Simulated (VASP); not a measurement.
A run of VASP 6.6.1 is set up as follows.

INCAR

```
SYSTEM = PaGe
PREC = Accurate
ENCUT = 520
EDIFF = 1E-6
ISMEAR = 0
SIGMA = 0.05
LREAL = .False.
LASPH = .True.
NELM = 150
ALGO = Normal
ISIF = 2
LWAVE = .False.
LCHARG = .True.
ISPIN = 2
MAGMOM = 2 0
LORBIT = 11
LMAXMIX = 6
GGA = PS
LELF = .True.
LVHAR = .True.
NBANDS = 24
```

The input KPOINTS:

```
regular mesh
0
Gamma
  6 6 6
  0 0 0
```

Contents of POSCAR:

```
PaGe
1.0
    0.0000000000      3.1393818681      3.1393818681
    3.1393818681      0.0000000000      3.1393818681
    3.1393818681      3.1393818681      0.0000000000
Pa Ge
1 1
Direct
    0.5000000000      0.5000000000      0.5000000000
    0.0000000000      0.0000000000      0.0000000000
```

Potentials or basis: VASP PAW PBE potentials, release 64 (Pa, Ge_d).

The run is started by

```bash
$ cat potpaw_PBE.64/Pa/POTCAR potpaw_PBE.64/Ge_d/POTCAR > POTCAR
$ mpirun -np 1 vasp_std > vasp.out
```

Predict the site moments.

Pa +0.36; Ge -0.01 μB.

Estimate the net moment.

0.40 μB per cell.

Predict the pressure.

-16.6 GPa.

Caveat: the cell stands under tension; a moment this small can come from the mesh or the smearing; the PAW data sets were made with another functional, which shifts forces and pressure a little.

Run time: the PBEsol single point behind this (2 atoms in its input) took 51 s of wall time on one MPI rank of Intel Xeon Platinum 8375C (Ice Lake). The host was shared with other jobs, which can slow a run.
